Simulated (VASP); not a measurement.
A run of VASP 6.6.1 is set up as follows.

Contents of INCAR:

```
PREC = Accurate
ENCUT = 600
EDIFF = 1E-6
ISMEAR = 0
SIGMA = 0.2
LREAL = False
LASPH = True
NELM = 120
ALGO = Normal
ISIF = 2
LWAVE = False
LCHARG = True
GGA = PE
LELF = True
LVHAR = True
NBANDS = 33
GGA_COMPAT = False
```

KPOINTS

```
Automatic mesh
0
Gamma
  5 5 5
```

POSCAR

```
Ru2C5
1.0
   -1.9198621418      1.9198621418      5.2247660002
    1.9198621418     -1.9198621418      5.2247660002
    1.9198621418      1.9198621418     -5.2247660002
Ru C
2 5
Direct
    0.7500000000      0.2500000000      0.5000000000
    0.2500000000      0.7500000000      0.5000000000
    0.0636741677      0.5636741677      0.5000000000
    0.5636741677      0.0636741677      0.5000000000
    0.9363258323      0.4363258323      0.5000000000
    0.4363258323      0.9363258323      0.5000000000
    0.5000000000      0.5000000000      0.0000000000
```

Potentials or basis: VASP PAW PBE potentials, release 64 (Ru_pv, C).

The run is started by

```sh
$ cat potpaw_PBE.64/Ru_pv/POTCAR potpaw_PBE.64/C/POTCAR > POTCAR
$ mpirun -np 1 vasp_std > vasp.out
```

Predict the band gap on the k mesh.

zero (bands 24 and 25 overlap by 1.19 eV).

Estimate the largest force.

0.081 eV/Å.

Estimate the pressure.

-0.1 GPa.

Forces on the atoms (eV/Å):
```
Ru   0.000  0.000  0.000
Ru   0.000  0.000  0.000
C    0.000  0.000  0.081
C    0.000  0.000  0.081
C    0.000  0.000 -0.081
C    0.000  0.000 -0.081
C    0.000  0.000  0.000
```

Time and hardware: the PBE single point behind this (7 atoms in its input) took 2.2 min of wall time on one MPI rank of Intel Xeon 8481C. The host was shared with other jobs, which can slow a run.
